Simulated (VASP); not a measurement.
Wanted: the native input for a VASP 6.6.1 run.

| Quantity | Value |
| --- | --- |
| Task | single point |
| Functional | LDA |
| Potentials or basis | VASP PAW LDA potentials, release 64 (Al, Ga_d, N) |
| Cutoff | 520 eV |
| k mesh | 6 × 6 × 6 |
| Occupations | gaussian, width 0.05 eV |
| Spin | no spin polarisation |
| Dipole correction | no |
| Further INCAR settings | ALGO = Normal; EDIFF = 1e-07; NBANDS = 41 |

The structure of AlGa3N4 lies in POSCAR:

```
AlGa3N4
1.0
    4.4716853600      0.0000000000      0.0000000000
    0.0000000000      4.4716853600      0.0000000000
    0.0000000000      0.0000000000      4.4716853600
Al Ga N
1 3 4
Direct
    0.0000000000      0.0000000000      0.0000000000
    0.5000000000      0.5000000000      0.0139768331
    0.5000000000      0.0000000000      0.5000000000
    0.0000000000      0.5000000000      0.5000000000
    0.7557144200      0.7557144200      0.2442855800
    0.7557144200      0.2442855800      0.7557144200
    0.2442855800      0.7557144200      0.7557144200
    0.2442855800      0.2442855800      0.2442855800
```

This cell differs from its parent crystal: atom 2 (Ga) moved +0.062 Å along Cartesian [0 0 1].

One way to write it, as run:

INCAR

```
ALGO     = Normal         # electronic algorithm
EDIFF    = 1E-7           # SCF threshold, eV
ENCUT    = 520            # plane-wave cutoff, eV
GGA      = CA             # functional
ISIF     = 2              # what is computed and relaxed
ISMEAR   = 0              # smearing method
LASPH    = T              # aspherical terms in the spheres
LCHARG   = T              # write CHGCAR
LELF     = T              # ELF
LREAL    = F              # projectors in reciprocal space
LVHAR    = T            
LWAVE    = F              # write WAVECAR
NBANDS   = 41             # bands
NELM     = 60             # most SCF steps
PREC     = Accurate       # precision mode
SIGMA    = 0.05           # smearing width, eV
```

KPOINTS

```
k-points
0
Gamma
  6 6 6
```

Potentials or basis: VASP PAW LDA potentials, release 64 (Al, Ga_d, N).

Command:

```sh
$ cat potpaw_LDA.64/Al/POTCAR potpaw_LDA.64/Ga_d/POTCAR potpaw_LDA.64/N/POTCAR > POTCAR
$ mpirun -np 1 vasp_std > vasp.out
```

Results of the run:

* Pressure: -4.8 GPa
* Largest force: 1.059 eV/Å
* Band gap on the k mesh: 2.32 eV

Caveat: the cell differs from its parent crystal (atom 2 (Ga) moved +0.062 Å along Cartesian [0 0 1]); the cell stands under tension; forces of over 1 eV/Å act on the atoms, so gaps and moduli don't describe the material at rest.

It took 3.1 min on 1 thread of Intel(R) Xeon(R) Platinum 8488C (Sapphire Rapids), on a shared host, peak memory 0.27 GiB.
